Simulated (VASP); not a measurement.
# NbC2 (C2/c) in VASP: single point with PBE

Aim: the single point of NbC2 with PBE.

Everything below comes from runs of VASP 6.6.1. Logs are shortened: lines on timing, memory, paths and dates and some standing lists are left out, and cuts for length are marked.

### 1 The cell of the first run

The structure is monoclinic, space group C2/c (No. 15). The conventional cell has a = 4.292 Å, b = 5.411 Å, c = 5.357 Å, α = 90.00°, β = 107.36°, γ = 90.00°. Within 3.0 Å of Nb (site symmetry -1) lie 8 C at 2.26 to 2.35 Å and 2 Nb at 2.68 Å. Within 2.0 Å of C (site symmetry 1) lie 2 C at 1.49 to 1.63 Å.

### 2 Single point, PBE

The input, INCAR:

```
SYSTEM = NbC2
PREC = Accurate
ENCUT = 600
EDIFF = 1E-6
ISMEAR = 0
SIGMA = 0.2
LREAL = .FALSE.
LASPH = .TRUE.
NELM = 120
ALGO = Normal
ISIF = 2
LWAVE = .FALSE.
LCHARG = .FALSE.
GGA = PE
NBANDS = 30
GGA_COMPAT = .FALSE.
```

The input, KPOINTS:

```
Automatic mesh
0
G
  4 4 4
  0 0 0
```

The input, POSCAR:

```
NbC2
1.0
    2.1356470784     -2.7056532770     -0.2081499561
    2.1356470784      2.7056532770     -0.2081499561
   -2.1843403717      0.0000000000      5.3496012188
Nb C
2 4
Direct
    0.5000000000      0.0000000000      0.0000000000
    0.0000000000      0.5000000000      0.5000000000
    0.8419341529      0.5097053212      0.8675593070
    0.4902946788      0.1580658471      0.6324406930
    0.1580658471      0.4902946788      0.1324406930
    0.5097053212      0.8419341529      0.3675593070
```

Potentials or basis: VASP PAW PBE potentials, release 64 (Nb_sv, C).

Started as:

```bash
$ cat potpaw_PBE.64/Nb_sv/POTCAR potpaw_PBE.64/C/POTCAR > POTCAR
$ mpirun -np 1 vasp_std > vasp.out
```

OUTCAR:

```text
SYSTEM = NbC2
   PREC = Accurate
   ENCUT = 600
   EDIFF = 1E-6
   ISMEAR = 0
   LREAL = .FALSE.
   LASPH = .TRUE.
   NELM = 120
   ISIF = 2
   GGA = PE

 ion  position               nearest neighbor table
   1  0.500  0.000  0.000-   5 2.26   3 2.26   5 2.33   3 2.33   4 2.33   6 2.33   5 2.35   3 2.35
                             2 2.68   2 2.68
   2  0.000  0.500  0.500-   4 2.26   6 2.26   6 2.33   4 2.33   3 2.33   5 2.33   4 2.35   6 2.35
                             1 2.68   1 2.68
   3  0.842  0.510  0.868-   4 1.49   5 1.63   1 2.26   1 2.33   2 2.33   1 2.35
   4  0.490  0.158  0.632-   3 1.49   6 1.63   2 2.26   2 2.33   1 2.33   2 2.35
   5  0.158  0.490  0.132-   6 1.49   3 1.63   1 2.26   1 2.33   2 2.33   1 2.35
   6  0.510  0.842  0.368-   5 1.49   4 1.63   2 2.26   2 2.33   1 2.33   2 2.35

  Warning from LATTYP: Got some problem with cell dimensions!
  Tried to take original basis but could not verify dimensions!
  LATTYP: Found a base centered monoclinic cell.
 ALAT       =     4.2915334545
 B/A-ratio  =     1.2609261029
 C/A-ratio  =     1.2481714653
 COS(beta)  =    -0.2984292306

  Lattice vectors:

 A1 = (  -2.1356470784,   2.7056532770,   0.2081499561)
 A2 = (  -2.1356470784,  -2.7056532770,   0.2081499561)
 A3 = (   2.0869537851,   0.0000000000,   4.9333013066)

Analysis of symmetry for initial positions (statically):
=====================================================================
 Subroutine PRICEL returns:
 Original cell was already a primitive cell.

 Routine SETGRP: Setting up the symmetry group for a
 base centered monoclinic supercell.

 Subroutine GETGRP returns: Found  4 space group operations
 (whereof  2 operations were pure point group operations)
 out of a pool of  4 trial point group operations.

The static configuration has the point symmetry S_2 .
 The point group associated with its full space group is C_2h.

Analysis of symmetry for dynamics (positions and initial velocities):
=====================================================================
 Subroutine PRICEL returns:
 Original cell was already a primitive cell.

 Routine SETGRP: Setting up the symmetry group for a
 base centered monoclinic supercell.

 Subroutine GETGRP returns: Found  4 space group operations
 (whereof  2 operations were pure point group operations)
 out of a pool of  4 trial point group operations.

The dynamic configuration has the point symmetry S_2 .
 The point group associated with its full space group is C_2h.

 Subroutine INISYM returns: Found  4 space group operations
 (whereof  2 operations are pure point group operations),
 and found     1 'primitive' translations

----------------------------------------------------------------------------------------

                                     Primitive cell

  volume of cell :      59.3631

  direct lattice vectors                    reciprocal lattice vectors
     2.135647078 -2.705653277 -0.208149956     0.243824459 -0.184798253  0.099558002
     2.135647078  2.705653277 -0.208149956     0.243824459  0.184798253  0.099558002
    -2.184340372  0.000000000  5.349601219     0.018974143  0.000000000  0.194677312

  length of vectors
     3.453241159  3.453241159  5.778371402     0.321733674  0.321733674  0.195599780

  position of ions in fractional coordinates (direct lattice)
     0.500000000  0.000000000  0.000000000
     0.000000000  0.500000000  0.500000000
     0.841934153  0.509705321  0.867559307
     0.490294679  0.158065847  0.632440693
     0.158065847  0.490294679  0.132440693
     0.509705321  0.841934153  0.367559307

  ion indices of the primitive-cell ions
   primitive index   ion index
                 1           1
                 2           2
                 3           3
                 4           4
                 5           5
                 6           6

----------------------------------------------------------------------------------------

 KPOINTS: Automatic mesh

Automatic generation of k-mesh.
 Grid dimensions read from file:
 generate k-points for:    4    4    4

 Generating k-lattice:

  Cartesian coordinates                     Fractional coordinates (reciprocal lattice)
     0.060956115 -0.046199563  0.024889501     0.250000000  0.000000000  0.000000000
     0.060956115  0.046199563  0.024889501     0.000000000  0.250000000  0.000000000
     0.004743536  0.000000000  0.048669328     0.000000000  0.000000000  0.250000000

  Length of vectors
     0.080433419  0.080433419  0.048899945

  Shift w.r.t. Gamma in fractional coordinates (k-lattice)
     0.000000000  0.000000000  0.000000000

 Subroutine IBZKPT returns following result:
 ===========================================

 Found     24 irreducible k-points:

 Following reciprocal coordinates:
            Coordinates               Weight
  0.000000  0.000000  0.000000      1.000000
  0.250000 -0.000000  0.000000      4.000000
  0.500000 -0.000000  0.000000      2.000000
  0.250000  0.250000  0.000000      2.000000
  0.500000  0.250000  0.000000      4.000000
 -0.250000  0.250000  0.000000      2.000000
[... 16 lines left out ...]
 -0.250000  0.250000  0.500000      2.000000
  0.500000  0.500000  0.500000      1.000000
   k-points           NKPTS =     24   k-points in BZ     NKDIM =     24   number of bands    NBANDS=     30
   number of dos      NEDOS =    301   number of ions     NIONS =      6
   total plane-waves  NPLWV =  37632
   dimension x,y,z NGX =    28 NGY =   28 NGZ =   48
   dimension x,y,z NGXF=    56 NGYF=   56 NGZF=   96
   ions per type =               2   4
   NGX,Y,Z   is equivalent  to a cutoff of  13.48, 13.48, 13.81 a.u.
   NGXF,Y,Z  is equivalent  to a cutoff of  26.96, 26.96, 27.62 a.u.
 SYSTEM =  NbC2
   PREC   = accura    normal or accurate (medium, high low for compatibility)
   ISTART =      0    job   : 0-new  1-cont  2-samecut
   ICHARG =      2    charge: 1-file 2-atom 10-const
   ISPIN  =      1    spin polarized calculation?
   LNONCOLLINEAR =      F non collinear calculations
   LSORBIT =      F    spin-orbit coupling
   LASPH  =      T    aspherical Exc in radial PAW
   ENCUT  =  600.0 eV  44.10 Ry    6.64 a.u.   6.90  6.90 11.54*2*pi/ulx,y,z
   NELM   =    120;   NELMIN=  2; NELMDL= -5     # of ELM steps
   EDIFF  = 0.1E-05   stopping-criterion for ELM
   LREAL  =      F    real-space projection
   EDIFFG = 0.1E-04   stopping-criterion for IOM
   NSW    =      0    number of steps for IOM
   IBRION =     -1    ionic relax: 0-MD 1-quasi-New 2-CG
   NFREE  =      0    steps in history (QN), initial steepest desc. (CG)
   ISIF   =      2    stress and relaxation
   ISYM   =      2    0-nonsym 1-usesym 2-fastsym
   POTIM  = 0.5000    time-step for ionic-motion
   TEBEG  =    0.0;   TEEND  =   0.0 temperature during run
   PSTRESS=    0.0 pullay stress
   NELECT =      42.0000    total number of electrons
   NUPDOWN=      -1.0000    fix difference up-down
   EMIN   =  10.00;   EMAX   =-10.00  energy-range for DOS
   EFERMI =   0.00;   METHOD = LEGACY
   ISMEAR =     0;   SIGMA  =   0.20  broadening in eV -4-tet -1-fermi 0-gaus
   EFERMI_NEDOS =   21; number of points for ismear=-14 and -15
   IALGO  =     38    algorithm
   IMIX   =      4    mixing-type and parameters
     AMIX     =   0.40;   BMIX     =  1.00
     AMIX_MAG =   1.60;   BMIX_MAG =  1.00
  volume/ion in A,a.u.               =       9.89        66.77
  Fermi-wavevector in a.u.,A,eV,Ry     =   1.458767  2.756669 28.953201  2.128000
  Thomas-Fermi vector in A             =   2.575413
   LORBIT       =      0    0 simple, 1 ext, 2 COOP (PROOUT), +10 PAW based schemes
   GGA     = PE    functional components
   LHFCALC =     F    Hartree Fock is set to
   AEXX    =    0.0000 exact exchange contribution
   IVDW    =     0    specifies the selected vdW correction
   LEPSILON=     F    determine dielectric tensor
   LRPA    =     F    only Hartree local field effects (RPA)
 non-spin polarized calculation
 Gauss-broadening in eV      SIGMA  =   0.20
  energy-cutoff  :      600.00
  volume of cell :       59.36
 maximum number of plane-waves:      2002
   NGX = 13   NGY = 13   NGZ = 23

 number of electron      42.0000002 magnetization

 Free energy of the ion-electron system (eV)
  ---------------------------------------------------
  ext. energy  EPLUGINS =         0.00000000
  ---------------------------------------------------
  free energy    TOTEN  =       -54.10205288 eV

  energy without entropy =      -54.05005930  energy(sigma->0) =      -54.07605609

 E-fermi :  11.3773     XC(G=0): -12.7517

 val. band max:       11.3717742194   @ k =   0.2500   0.0000   0.5000
 cond. band min:      11.4441405787   @ k =   0.2500  -0.0000   0.0000
 fundamental gap:      0.0723663594
 Fermi energy:        11.3772552585

 k-point     1 :       0.0000    0.0000    0.0000
  band No.  band energies     occupation
      1     -44.2963      2.00000
      2     -44.0764      2.00000
      3     -21.0982      2.00000
      4     -20.5613      2.00000
      5     -20.3688      2.00000
      6     -20.2175      2.00000
[... 22 lines left out ...]
     29      17.1094      0.00000
     30      17.2036      0.00000

 k-point     2 :       0.2500   -0.0000    0.0000
  band No.  band energies     occupation
      1     -44.2584      2.00000
      2     -44.1030      2.00000
      3     -20.8676      2.00000
      4     -20.5953      2.00000
      5     -20.4563      2.00000
      6     -20.2444      2.00000
[... 22 lines left out ...]
     29      16.6840      0.00000
     30      17.7683      0.00000

 k-point     3 :       0.5000   -0.0000    0.0000
  band No.  band energies     occupation
      1     -44.1751      2.00000
      2     -44.1749      2.00000
      3     -20.6240      2.00000
      4     -20.5828      2.00000
      5     -20.3232      2.00000
      6     -20.3017      2.00000
[... 682 lines left out ...]
     29      16.6850      0.00000
     30      16.6850      0.00000

 k-point    24 :       0.5000    0.5000    0.5000
  band No.  band energies     occupation
      1     -44.1637      2.00000
      2     -44.1637      2.00000
      3     -20.5799      2.00000
      4     -20.5799      2.00000
      5     -20.3658      2.00000
      6     -20.3658      2.00000
[... 22 lines left out ...]
     29      16.7927      0.00000
     30      16.7929      0.00000

------------------------ aborting loop because EDIFF is reached ----------------------------------------

  FORCE on cell =-STRESS in cart. coord.  units (eV):
  Direction    XX          YY          ZZ          XY          YZ          ZX
  --------------------------------------------------------------------------------------
  -------------------------------------------------------------------------------------
  Total       -0.1800768     -0.1374428     -0.1851446      0.0000000      0.0000000     -0.0007404
  in kB       -4.8601766     -3.7095066     -4.9969542      0.0000000      0.0000000     -0.0199831
  external PRESSURE =      -4.5222125 kB  Pullay stress =       0.0000000 kB

 VOLUME and BASIS-vectors are now :
 -----------------------------------------------------------------------------
  energy-cutoff  :      600.00
  volume of cell :       59.36
      direct lattice vectors                 reciprocal lattice vectors
     2.135647078 -2.705653277 -0.208149956     0.243824459 -0.184798253  0.099558002
     2.135647078  2.705653277 -0.208149956     0.243824459  0.184798253  0.099558002
    -2.184340372  0.000000000  5.349601219     0.018974143  0.000000000  0.194677312

 POSITION                                       TOTAL-FORCE (eV/Angst)
 -----------------------------------------------------------------------------------
      1.06782     -1.35283     -0.10407         0.000000      0.000000      0.000000
     -0.02435      1.35283      2.57073         0.000000      0.000000      0.000000
      0.99158     -0.89890      4.35975         0.004521      0.007090     -0.027680
      0.00320     -0.89890      3.24835        -0.004521      0.007090      0.027680
      1.09537      0.89890      0.57355        -0.004521     -0.007090      0.027680
      2.08375      0.89890      1.68495         0.004521     -0.007090     -0.027680
 -----------------------------------------------------------------------------------
    total drift:                                0.000000     -0.000000     -0.000000

  FREE ENERGIE OF THE ION-ELECTRON SYSTEM (eV)
  ---------------------------------------------------
  free  energy   TOTEN  =       -54.1020528817 eV

  energy  without entropy=      -54.0500593023  energy(sigma->0) =      -54.07605609
```

It took 26 s on 1 thread of Intel Xeon 6975P-C (Granite Rapids), shared host; peak memory 0.2 GiB.

Results:

* Free energy: -54.1021 eV
* Pressure: -0.5 GPa
* Largest force: 0.029 eV/Å
* Band gap on the k mesh: zero (band 21 reaches 12.42 eV, above the bottom of band 22 at 9.83 eV)

Forces in eV/Å, atoms in the order of the input:
```
Nb   0.000  0.000  0.000
Nb   0.000  0.000  0.000
C    0.005  0.007 -0.028
C   -0.005  0.007  0.028
C   -0.005 -0.007  0.028
C    0.005 -0.007 -0.028
```

Caveat: the k points lie up to 0.51 Å⁻¹ apart.
